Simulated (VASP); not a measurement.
# Si (Cmce) in VASP: a series of runs, part 2 of 2

VASP 6.6.1. The steps go on from the part before.

### 4 Single point, r2SCAN

This run uses another cell than the first one, of 16.78 Å³/atom.

File POSCAR:

```
Si
1.0
    2.3026281317     -3.9264917999      0.0000000000
    2.3026281317      3.9264917999      0.0000000000
    0.0000000000      0.0000000000      3.7115050430
Si
4
Direct
    0.1498007745      0.8501992255      0.1330382773
    0.6498007745      0.3501992255      0.3669617227
    0.8501992255      0.1498007745      0.8669617227
    0.3501992255      0.6498007745      0.6330382773
```

File INCAR.step1:

```
PREC = Accurate
ENCUT = 520
ISMEAR = 0
SIGMA = 0.1
LREAL = False
LASPH = True
NELM = 60
NBANDS = 16
GGA = PE
ALGO = Normal
EDIFF = 1E-4
LWAVE = True
LCHARG = False
```

File INCAR.step2:

```
PREC = Accurate
ENCUT = 520
EDIFF = 1E-6
ISMEAR = 0
SIGMA = 0.1
LREAL = False
LASPH = True
NELM = 60
ALGO = Normal
ISIF = 2
LWAVE = False
LCHARG = False
METAGGA = R2SCAN
LMIXTAU = True
NBANDS = 16
ISTART = 1
```

File KPOINTS:

```
Automatic mesh
0
Gamma
  4 4 6
```

Potentials or basis: VASP PAW PBE potentials, release 64 (Si).

Run with:

```sh
> cat potpaw_PBE.64/Si/POTCAR > POTCAR
> cp INCAR.step1 INCAR
> mpirun -np 1 vasp_std > vasp.out
> cp INCAR.step2 INCAR
> mpirun -np 1 vasp_std > vasp.out
```

OUTCAR:

```text
PREC = Accurate
   ENCUT = 520
   EDIFF = 1E-6
   ISMEAR = 0
   LREAL = False
   LASPH = True
   NELM = 60
   ISIF = 2
   METAGGA = R2SCAN
   ISTART = 1

 ion  position               nearest neighbor table
   1  0.150  0.850  0.133-   4 2.43   4 2.43   2 2.46   2 2.46   3 2.55   3 2.96   3 2.96
   2  0.650  0.350  0.367-   3 2.43   3 2.43   1 2.46   1 2.46   4 2.55   4 2.96   4 2.96
   3  0.850  0.150  0.867-   2 2.43   2 2.43   4 2.46   4 2.46   1 2.55   1 2.96   1 2.96
   4  0.350  0.650  0.633-   1 2.43   1 2.43   3 2.46   3 2.46   2 2.55   2 2.96   2 2.96
[... 662 lines left out ...]
  --------------------------------------------------------------------------------------
  -------------------------------------------------------------------------------------
  Total       -0.0605310      0.0495906     -0.1332189      0.0000000      0.0000000      0.0000000
  in kB       -1.4450399      1.1838626     -3.1802990      0.0000000      0.0000000      0.0000000
  external PRESSURE =      -1.1471587 kB  Pullay stress =       0.0000000 kB

 VOLUME and BASIS-vectors are now :
 -----------------------------------------------------------------------------
  energy-cutoff  :      520.00
  volume of cell :       67.11
      direct lattice vectors                 reciprocal lattice vectors
     2.302628132 -3.926491800  0.000000000     0.217143182 -0.127340136  0.000000000
     2.302628132  3.926491800  0.000000000     0.217143182  0.127340136  0.000000000
     0.000000000  0.000000000  3.711505043     0.000000000  0.000000000  0.269432478

 POSITION                                       TOTAL-FORCE (eV/Angst)
 -----------------------------------------------------------------------------------
      2.30263      2.75011      0.49377         0.000000     -0.014582      0.009426
      2.30263     -1.17638      1.36198         0.000000     -0.014582     -0.009426
      2.30263     -2.75011      3.21773         0.000000      0.014582     -0.009426
      2.30263      1.17638      2.34952         0.000000      0.014582      0.009426
 -----------------------------------------------------------------------------------
    total drift:                               -0.000000      0.000000     -0.000000

  FREE ENERGIE OF THE ION-ELECTRON SYSTEM (eV)
  ---------------------------------------------------
  free  energy   TOTEN  =       -33.3058055861 eV

  energy  without entropy=      -33.3011882956  energy(sigma->0) =      -33.30349694
```

OSZICAR.step1:

```text
N       E                     dE             d eps       ncg     rms          rms(c)
DAV:   1     0.214943823595E+02    0.21494E+02   -0.60690E+03   896   0.832E+02
DAV:   2    -0.190454106060E+02   -0.40540E+02   -0.37115E+02  1192   0.121E+02
DAV:   3    -0.204693835978E+02   -0.14240E+01   -0.14152E+01  1224   0.200E+01
DAV:   4    -0.204812591856E+02   -0.11876E-01   -0.11873E-01  1096   0.239E+00
DAV:   5    -0.204813996185E+02   -0.14043E-03   -0.14043E-03  1256   0.235E-01    0.600E+00
DAV:   6    -0.203603706420E+02    0.12103E+00   -0.91591E-02  1096   0.169E+00    0.352E+00
DAV:   7    -0.203302975613E+02    0.30073E-01   -0.80377E-02  1192   0.154E+00    0.481E-01
DAV:   8    -0.203288863431E+02    0.14112E-02   -0.18062E-02  1024   0.780E-01    0.211E-01
DAV:   9    -0.203289321881E+02   -0.45845E-04   -0.94101E-04  1152   0.191E-01
   1 F= -.20328932E+02 E0= -.20326443E+02  d E =-.497909E-02
```

It took 3.4 min on 1 thread of AMD EPYC 7R13, shared host; peak memory 0.16 GiB.

What came out:

```yaml
Free_energy: -33.3058 eV
Pressure: -0.1 GPa
Largest_force: 0.017 eV/Å
Band_gap_on_the_k_mesh: zero (bands 8 and 9 overlap by 2.32 eV)
```

Forces in eV/Å, atoms in the order of the input:
```
Si   0.000 -0.015  0.009
Si   0.000 -0.015 -0.009
Si   0.000  0.015 -0.009
Si   0.000  0.015  0.009
```

Levels at points of the mesh, in eV from the Fermi level:
```
           k point  band 6  band 7  band 8  band 9  band 10  band 11
(0.00, 0.00, 0.00)   -4.24   -2.92   -2.10   -1.21     5.00     5.08
(0.50, 0.00, 0.00)   -2.30    0.41    0.41    1.59     1.59     2.75
(0.50, 0.50, 0.00)   -2.06   -0.82    0.05    0.47     3.23     3.81
(0.00, 0.00, 0.50)   -3.35   -2.72   -2.72   -0.97    -0.97     1.42
(0.50, 0.00, 0.50)   -4.09   -2.41   -2.41    3.65     3.65     4.35
(0.50, 0.50, 0.50)   -4.20   -4.16   -4.16    3.75     3.75     5.89
```

Caveat: the k points lie up to 0.40 Å⁻¹ apart, too coarse for converged energies and pressures of a metal; the PAW data sets were made with another functional, which shifts forces and pressure a little.

### 5 Relaxation of cell and atoms, r2SCAN

File POSCAR:

```
Si
1.0
    2.3059513772     -3.9491876709      0.0000000000
    2.3059513772      3.9491876709      0.0000000000
    0.0000000000      0.0000000000      3.7201312878
Si
4
Direct
    0.1511416932      0.8488583068      0.1364223725
    0.6511416932      0.3488583068      0.3635776275
    0.8488583068      0.1511416932      0.8635776275
    0.3488583068      0.6511416932      0.6364223725
```

File INCAR.step1:

```
SYSTEM = Si
PREC = Accurate
ENCUT = 600
ISMEAR = 0
SIGMA = 0.1
LREAL = .False.
LASPH = .True.
NELM = 100
GGA = PE
ALGO = Normal
EDIFF = 1E-4
LWAVE = .True.
LCHARG = .False.
```

File INCAR.step2:

```
SYSTEM = Si
PREC = Accurate
ENCUT = 600
EDIFF = 1E-6
ISMEAR = 0
SIGMA = 0.1
LREAL = .False.
LASPH = .True.
NELM = 100
ALGO = Normal
ISIF = 3
LWAVE = .False.
LCHARG = .False.
METAGGA = R2SCAN
LMIXTAU = .True.
IBRION = 2
NSW = 90
EDIFFG = -0.04
ISTART = 1
```

File KPOINTS:

```
regular mesh
0
Gamma
  4 4 6
  0 0 0
```

Run with:

```sh
> cat potpaw_PBE.64/Si/POTCAR > POTCAR
> cp INCAR.step1 INCAR
> mpirun -np 1 vasp_std > vasp.out
> cp INCAR.step2 INCAR
> mpirun -np 1 vasp_std > vasp.out
```

Run time: 11 min. Hardware: 1 thread of AMD EPYC 7R13, shared host; peak memory 0.19 GiB.

Results (log left out):

```yaml
Free_energy: -33.3051 eV
Relaxed_volume: 16.79 Å³/atom
Relaxed_cell: a = 4.552 Å, b = 4.552 Å, c = 3.711 Å, α = 90.00°, β = 90.00°, γ = 119.16°
Space_group_after_relaxing_to_0.1_Å: Cmce (No. 64)
Energy_gained_by_relaxing: 1.2 meV/atom
Ionic_steps: 4
Pressure_after_relaxing: -0.1 GPa
Largest_force_after_relaxing: 0.027 eV/Å
Band_gap_on_the_k_mesh: zero (bands 8 and 9 overlap by 2.31 eV)
```

Forces on the atoms (eV/Å):
```
Si   0.000 -0.024 -0.011
Si   0.000 -0.024  0.011
Si   0.000  0.024  0.011
Si   0.000  0.024 -0.011
```

Stress tensor (GPa, compression positive):
```
-0.14  0.00  0.00
 0.00  0.07  0.00
 0.00  0.00 -0.30
```

The path:
| step | energy change (eV) | largest force (eV/Å) | pressure (GPa) | volume (Å³) |
| --- | --- | --- | --- | --- |
| 1 | 0.0000 | 0.1249 | -0.51 | 67.76 |
| 2 | -0.0036 | 0.0796 | 0.02 | 67.23 |
| 3 | -0.0041 | 0.0519 | 0.33 | 66.94 |
| 4 | -0.0047 | 0.0267 | -0.12 | 67.15 |

Final structure:
```xyz
4
Lattice="2.3046 -3.9251 0.0000 2.3046 3.9251 0.0000 0.0000 0.0000 3.7114" Properties=species:S:1:pos:R:3 pbc="T T T"
Si    2.3046    2.7505    0.4988
Si    2.3046   -1.1747    1.3569
Si    2.3046   -2.7505    3.2126
Si    2.3046    1.1747    2.3545
```

Levels at points of the mesh, in eV from the Fermi level:
```csv
k point,band 6,band 7,band 8,band 9,band 10,band 11
"(0.00, 0.00, 0.00)",-4.22,-2.93,-2.11,-1.17,5.01,5.06
"(0.50, 0.00, 0.00)",-2.28,0.41,0.41,1.58,1.58,2.78
"(0.50, 0.50, 0.00)",-2.02,-0.81,0.04,0.48,3.23,3.78
"(0.00, 0.00, 0.50)",-3.34,-2.71,-2.71,-0.95,-0.95,1.41
"(0.50, 0.00, 0.50)",-4.07,-2.41,-2.41,3.64,3.64,4.34
"(0.50, 0.50, 0.50)",-4.20,-4.16,-4.16,3.74,3.74,5.91
```

Caveat: the k points lie up to 0.40 Å⁻¹ apart in the final cell, too coarse for converged energies and pressures of a metal; the PAW data sets were made with another functional, which shifts forces and pressure a little.

### 6 The runs side by side

```csv
task,cell,k mesh,cutoff (eV),gap on the mesh (eV),pressure (GPa),largest force (eV/Å)
single point,"a = 4.573, b = 4.573, c = 3.720 Å, angles 90.0, 90.0, 119.4°, 4 atoms, atomic positions A",4 × 4 × 4,520,none,-0.2,0.02
single point,"a = 4.569, b = 4.569, c = 4.650 Å, angles 90.0, 90.0, 118.9°, 4 atoms, atomic positions B",4 × 4 × 4,520,none,-10.5,0.81
single point,"a = 4.552, b = 4.552, c = 3.712 Å, angles 90.0, 90.0, 119.2°, 4 atoms, atomic positions C",4 × 4 × 6,520,none,-0.1,0.02
relaxation of cell and atoms,"relaxed from a = 4.573, b = 4.573, c = 3.720 Å, angles 90.0, 90.0, 119.4°, 4 atoms, atomic positions A",4 × 4 × 6,600,none,-0.1,0.03
```

Alike in all rows: level r2SCAN; potentials or basis VASP PAW PBE potentials, release 64 (Si); no spin polarisation; smearing gaussian 0.1 eV.

Caveats: all runs use coarse meshes; the PAW data sets were made with another functional, which shifts forces and pressure a little.

Total energies depend on the potentials used, so only differences within one code and one set of settings carry meaning.
